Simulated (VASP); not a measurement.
Input of a VASP 6.6.1 run:

Contents of INCAR:

```
PREC = Accurate
ENCUT = 520
EDIFF = 1E-6
ISMEAR = 0
SIGMA = 0.1
LREAL = F
LASPH = T
NELM = 60
ALGO = Normal
ISIF = 2
LWAVE = F
LCHARG = T
GGA = PE
LELF = T
LVHAR = T
NBANDS = 27
```

Contents of KPOINTS:

```
Automatic mesh
0
Gamma
  14 14 6
```

The input POSCAR:

```
TiH4
1.0
    3.2241882640     -1.4943669406     -0.0018228173
    3.2241882640      1.4943669406     -0.0018228173
   -3.1974727441      0.0000000000      6.1886331671
Ti H
2 8
Direct
    0.3776389853      0.3776389853      0.7380683256
    0.6223610147      0.6223610147      0.2619316744
    0.0432126347      0.0432126347      0.8643241752
    0.3254722833      0.3254722833      0.2658956452
    0.8684920884      0.8684920884      0.5628494245
    0.6311238022      0.6311238022      0.0030176684
    0.3688761978      0.3688761978      0.9969823316
    0.1315079116      0.1315079116      0.4371505755
    0.6745277167      0.6745277167      0.7341043548
    0.9567873653      0.9567873653      0.1356758248
```

Potentials or basis: VASP PAW PBE potentials, release 64 (Ti_sv, H).

The run is started by

```console
$ cat potpaw_PBE.64/Ti_sv/POTCAR potpaw_PBE.64/H/POTCAR > POTCAR
$ mpirun -np 1 vasp_std > vasp.out
```

Q: What does it give for the pressure?

A: -0.2 GPa.

Q: What does it give for the largest force?

A: 0.010 eV/Å.

Q: What does it give for the band gap on the k mesh?

A: Zero (bands 16 and 17 overlap by 1.28 eV).

Forces on the atoms (eV/Å):
```
Ti  -0.007  0.000 -0.008
Ti   0.007  0.000  0.008
H    0.004  0.000  0.004
H   -0.001  0.000 -0.001
H    0.003  0.000 -0.003
H    0.003  0.000  0.001
H   -0.003  0.000 -0.001
H   -0.003  0.000  0.003
H    0.001  0.000  0.001
H   -0.004  0.000 -0.004
```

Time and hardware: the PBE single point behind this (10 atoms in its input) took 4.2 min (wall time) on one MPI rank of Intel Xeon 6975P-C (Granite Rapids). The host was shared with other jobs, which can slow a run.
